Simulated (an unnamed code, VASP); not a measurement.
# Two plane-wave programs on SnS2

```
CELL_PARAMETERS angstrom
3.73800 0.00000 0.00000
-1.86900 3.23720 0.00000
0.00000 0.00000 31.91554
ATOMIC_POSITIONS crystal
S 0.00000 0.00000 0.45472
S 0.66667 0.33333 0.54531
Sn 0.33333 0.66667 0.50001
```

Alike in both runs: task single point; functional PBE; dispersion D3(BJ); k mesh 9 × 9 × 1; occupations gaussian, width 0.02 eV; no spin polarisation.

|  | VASP | unnamed code |
| --- | --- | --- |
| version | VASP 6.6.1 | unnamed code |
| potentials or method | VASP PAW PBE potentials, release 64 (S, Sn_d), cutoff 400 eV | scalar-relativistic, plane waves, PAW |
| valence electrons in the cell | 26 | 26 |

```csv
,VASP,unnamed code,unnamed code less VASP
gap on the k mesh at the Fermi level (eV),1.72,1.73,+0.002
least direct gap on the mesh (eV),1.89,1.89,+0.001
rms of the force components (eV/Å),0.060,0.062,+0.0014
```

The unnamed code's warnings: structure snapped to symmetry.

Cost of the runs:

|  | VASP | unnamed code |
| --- | --- | --- |
| wall time | not given | 4.7 s |
| run on | 1 core | 1 thread |
| processor | Intel Xeon 6975P-C (Granite Rapids) | Intel Xeon Platinum 8488C (Sapphire Rapids) |
| launch command | `mpirun -np 1 vasp_std > vasp.out` | `dft run input.yaml --threads 1 --pin off --max-ram 3072MiB --backend cpu --events-out ev --progress --plain --runs-dir out` |

Each run was timed once on a shared host, so it is rough. A time includes anything else that the run computed. The unnamed code was a development build.
